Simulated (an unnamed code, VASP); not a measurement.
Two plane-wave programs on MoSeS

INCAR

```
SYSTEM = MoSeS
  ALGO = Normal
  DIPOL = 0.5 0.5 0.614
  EDIFF = 1E-6
  ENCUT = 400
  GGA = PS
  GGA_COMPAT = .FALSE.
  IDIPOL = 3
  ISIF = 2
  ISMEAR = 0
  IVDW = 13
  LASPH = .TRUE.
  LCHARG = .FALSE.
  LDIPOL = .TRUE.
  LREAL = .FALSE.
  LWAVE = .FALSE.
  NBANDS = 49
  NELM = 120
  NELMDL = -8
  PREC = Accurate
  SIGMA = 0.04
```

File KPOINTS:

```
k-points
0
G
  9 9 1
  0 0 0
```

POSCAR

```
MoSeS
1.0
    5.3630928839      0.0000000000      0.0000000000
   -2.6815464420      4.6445746803      0.0000000000
    0.0000000000      0.0000000000     24.3366439943
S Mo Se
3 3 3
Direct
    0.5000000000      0.0000000000      0.5446205225
    0.1666666667      0.3333333333      0.5431478566
    0.8333333333      0.6666666667      0.5493914445
    0.8326642716      0.3323659621      0.6117477054
    0.4997016904      0.6673357284      0.6117477054
    0.1676340379      0.0002983096      0.6117477054
    0.5000000000      0.0000000000      0.6836345580
    0.1666666667      0.3333333333      0.6835184307
    0.8333333333      0.6666666667      0.6830452762
```

Input for the unnamed code:

```yaml
crystal:
  lattice:
    - [5.3630928839, 0.0, 0.0]
    - [-2.681546442, 4.6445746803, 0.0]
    - [0.0, 0.0, 24.3366439943]
  atoms:
    - { symbol: S, position: [0.5, 0.0, 0.5446205225] }
    - { symbol: S, position: [0.1666666667, 0.3333333333, 0.5431478566] }
    - { symbol: S, position: [0.8333333333, 0.6666666667, 0.5493914445] }
    - { symbol: Mo, position: [0.8326642716, 0.3323659621, 0.6117477054] }
    - { symbol: Mo, position: [0.4997016904, 0.6673357284, 0.6117477054] }
    - { symbol: Mo, position: [0.1676340379, 0.0002983096, 0.6117477054] }
    - { symbol: Se, position: [0.5, 0.0, 0.683634558] }
    - { symbol: Se, position: [0.1666666667, 0.3333333333, 0.6835184307] }
    - { symbol: Se, position: [0.8333333333, 0.6666666667, 0.6830452762] }
basis:
  ecutwfc: 420
kpoints:
  mp_grid: { grid: [9, 9, 1] }
hamiltonian:
  xc: pbesol
  dispersion: d4
  pseudopotentials: { kind: paw, paw: { folder: soft_1 } }
scf:
  occupations: { method: gaussian, width: 0.04 }
  n_extra_bands: 9
  max_iter: 160
output:
  forces: true
  eigenvalues: true
  write_density: true
  write_potential: true
  elf: true
  volumetric_format: npy
efield:
  axis: 3
  dipole_correction: true
```

Alike in both runs: task single point; functional PBEsol; dispersion D4; k mesh 9 × 9 × 1; occupations gaussian, width 0.04 eV; no spin polarisation.

```csv
,VASP,unnamed code
version,VASP 6.6.1,unnamed code
potentials or method,"VASP PAW PBE potentials, release 64 (S, Mo_sv, Se)","scalar-relativistic, plane waves, PAW"
plane-wave cutoff (eV),400,420
valence electrons in the cell,78,108
```

|  | VASP | unnamed code | unnamed code less VASP |
| --- | --- | --- | --- |
| gap on the k mesh at the Fermi level (eV) | 1.49 | 1.49 | -0.002 |
| least direct gap on the mesh (eV) | 1.79 | 1.79 | -0.003 |
| rms of the force components (eV/Å) | 0.446 | 0.443 | -0.0034 |

VASP's potentials were made for PBE, not for PBEsol, and the unnamed code warns of the same on its side. Atom by atom the forces differ by 0.024 eV/Å (rms over components). VASP's potentials hold 78 valence electrons a cell and the unnamed code's 108, so a difference there can come from the potentials and not from the codes. The unnamed code's warnings: xc potential rough in thin density.

Run times:

|  | unnamed code | VASP |
| --- | --- | --- |
| wall time | 42 s | not given |
| run on | 4 threads | 1 core |
| processor | Intel Xeon at 2.5 GHz (Skylake/Cascade Lake) | AMD EPYC 7R13 (Zen 3) |
| launch command | `dft run input.yaml --threads 4 --pin off --max-ram 12288MiB --backend cpu --events-out ev --progress --plain --runs-dir out` | `mpirun -np 1 vasp_std > vasp.out` |

Each time is that of a single run on a shared host, so it is rough. A run may also have computed things that aren't shown. The unnamed code was a development build.
